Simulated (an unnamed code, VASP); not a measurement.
**SrB17N18: VASP beside the unnamed code**

```xyz
36
Lattice="7.4947 0.0000 0.0000 -3.7474 6.4906 0.0000 0.0000 0.0000 6.6357" Properties=species:S:1:pos:R:3 pbc="T T T"
Sr    0.0000    1.4424    1.6589
B    -1.2929    3.6795    1.6589
B    -2.4564    5.6948    1.6589
B     2.5838    1.4435    1.6589
B     1.2929    3.6795    1.6589
B     0.0000    5.7694    1.6589
B     4.9109    1.4435    1.6589
B     3.7474    3.6059    1.6589
B     2.4564    5.6948    1.6589
B     1.2583    0.7159    4.9768
B     0.0000    2.8953    4.9768
B    -1.2474    5.0493    4.9768
B     3.7474    0.7192    4.9768
B     2.4995    2.8855    4.9768
B     1.2474    5.0493    4.9768
B     6.2365    0.7159    4.9768
B     4.9952    2.8855    4.9768
B     3.7474    5.0468    4.9768
N     0.0000    1.4424    4.9768
N    -1.2500    3.6062    4.9768
N    -2.4984    5.7685    4.9768
N     2.4990    1.4430    4.9768
N     1.2500    3.6062    4.9768
N     0.0000    5.7694    4.9768
N     4.9957    1.4430    4.9768
N     3.7474    3.6059    4.9768
N     2.4984    5.7685    4.9768
N     1.6524    0.4884    1.6589
N     0.0000    3.3504    1.6589
N    -1.2449    5.0507    1.6589
N     3.7474    0.7163    1.6589
N     2.5013    2.8865    1.6589
N     1.2449    5.0507    1.6589
N     5.8423    0.4884    1.6589
N     4.9934    2.8865    1.6589
N     3.7474    5.0447    1.6589
```

Alike in both runs: functional PBE; k mesh 3 × 3 × 3; occupations fermi-dirac, width 0.01 eV; collinear spin.

The unnamed code relaxed the structure, and its values are those at the end. VASP's run is a single point on that final structure, the one shown.

|  | VASP | unnamed code |
| --- | --- | --- |
| version | VASP 6.6.1 | unnamed code |
| potentials or method | VASP PAW PBE potentials, release 64 (Sr_sv, B, N) | plane-wave PAW, scalar-relativistic |
| plane-wave cutoff (eV) | 520 | 420 |
| valence electrons in the cell | 151 | 151 |

The unnamed code gave:

| Quantity | Value |
| --- | --- |
| rms of the force components (eV/Å) | 0.001 |
| net moment per atom (μB) | 0.02 |
| size of the moment on the site where the two differ most (μB) | 0.07 |

Which values does VASP return?

rms of the force components (eV/Å): 0.080; net moment per atom (μB): 0.02; size of the moment on the site where the two differ most (μB): 0.15.

Site moments also hang on the region over which each program counts them. The unnamed code's warnings: stress scf threshold loose.

How long it took:

|  | VASP | unnamed code |
| --- | --- | --- |
| wall time | not given | 182 s |
| run on | 1 core | 1 thread |
| processor | Intel Xeon Platinum 8488C (Sapphire Rapids) | Intel Xeon Platinum 8488C (Sapphire Rapids) |
| launch command | `mpirun -np 1 vasp_std > vasp.out` | `dft run input.yaml --threads 1 --pin off --max-ram 3072MiB --backend cpu --events-out ev --progress --plain --runs-dir out` |

Each time is that of a single run on a shared host, so it is rough. The unnamed code's time covers its whole relaxation, of 6 steps. The unnamed code was a development build. These times show the scale of the cost.
